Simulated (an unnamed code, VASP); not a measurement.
NiO: VASP beside the unnamed code

INCAR

```
ALGO     = Normal         # electronic algorithm
EDIFF    = 1E-6           # SCF threshold, eV
ENCUT    = 600            # plane-wave cutoff, eV
GGA      = CA             # functional
GGA_COMPAT= F            
ISIF     = 2              # what is computed and relaxed
ISMEAR   = 0              # smearing method
ISPIN    = 2              # spin polarisation
LASPH    = T              # aspherical terms in the spheres
LCHARG   = F              # write CHGCAR
LDAU     = T              # DFT+U
LDAUJ    = 0 0          
LDAUL    = 2 -1           # shell
LDAUPRINT= 1            
LDAUTYPE = 2            
LDAUU    = 4.2 0          # U, eV
LMAXMIX  = 4              # l up to which the mixer works
LORBIT   = 11             # projections on sites
LREAL    = F              # projectors in reciprocal space
LWAVE    = F              # write WAVECAR
MAGMOM   = 2 0            # initial moments
NBANDS   = 19             # bands
NELM     = 200            # most SCF steps
PREC     = Accurate       # precision mode
SIGMA    = 0.05           # smearing width, eV
```

KPOINTS

```
k-points
0
Gamma
  6 6 6
```

File POSCAR:

```
NiO
1.0
    0.0000000000      2.0913095126      2.0913095126
    2.0913095126      0.0000000000      2.0913095126
    2.0913095126      2.0913095126      0.0000000000
Ni O
1 1
Direct
    0.0000000000      0.0000000000      0.0000000000
    0.5000000000      0.5000000000      0.5000000000
```

Input for the unnamed code:

```yaml
crystal:
  lattice:
    - [0.0, 2.0913095126, 2.0913095126]
    - [2.0913095126, 0.0, 2.0913095126]
    - [2.0913095126, 2.0913095126, 0.0]
  atoms:
    - { symbol: Ni, position: [0.0, 0.0, 0.0], spin: 2.0 }
    - { symbol: O, position: [0.5, 0.5, 0.5] }
basis:
  ecutwfc: 420
  ecutrho_ratio: 4
kpoints:
  mp_grid: { grid: [6, 6, 6] }
hamiltonian:
  xc: lda
  hubbard: { sites: [{ species: Ni, l: d, u_eff: 4.2 }] }
scf:
  occupations: { method: gaussian, width: 0.05 }
output:
  forces: true
  stress: true
  eigenvalues: true
  populations: true
  hubbard: { sites: [{ species: Ni, l: d }] }
magnetization:
  spin_polarized: true
```

Alike in both runs: task single point; functional LDA; k mesh 6 × 6 × 6; occupations gaussian, width 0.05 eV; collinear spin; Hubbard terms Ni d U = 4.2 eV.

```csv
,VASP,unnamed code
version,VASP 6.6.1,unnamed code
potentials or method,"VASP PAW LDA potentials, release 64 (Ni, O)","scalar-relativistic, plane waves, PAW"
plane-wave cutoff (eV),600,420
valence electrons in the cell,16,24
```

|  | VASP | unnamed code | unnamed code less VASP |
| --- | --- | --- | --- |
| gap on the k mesh at the Fermi level (eV) | 0.78 | 0.70 | -0.085 |
| least direct gap on the mesh (eV) | 1.69 | 1.63 | -0.053 |
| pressure (GPa) | -15.2 | -7.9 | +7.25 |
| net moment per atom (μB) | 1.00 | 1.00 | 0.000 |
| size of the moment on the site where the two differ most (μB) | 1.71 | 1.64 | -0.066 |

LDA's correlation is that of Perdew and Zunger in VASP and of Perdew and Wang (1992) in the unnamed code. Site moments also hang on the region over which each program counts them. The programs project onto different local orbitals, so the same U acts differently, and such runs can settle in different states. VASP's potentials hold 16 valence electrons a cell and the unnamed code's 24, so a difference there can come from the potentials and not from the codes.

The k mesh is coarse, so the values compare programs but aren't converged.

Run times:

- unnamed code: 1.2 s of wall time on 4 threads of an Arm Neoverse V2, started by `dft run input.yaml --threads 4 --pin off --max-ram 9216MiB --backend cpu --events-out ev --progress --plain --runs-dir out`.

Each run was timed once on a host shared with other jobs, which can slow it. A run may also have computed things that aren't shown. The unnamed code was a development build.
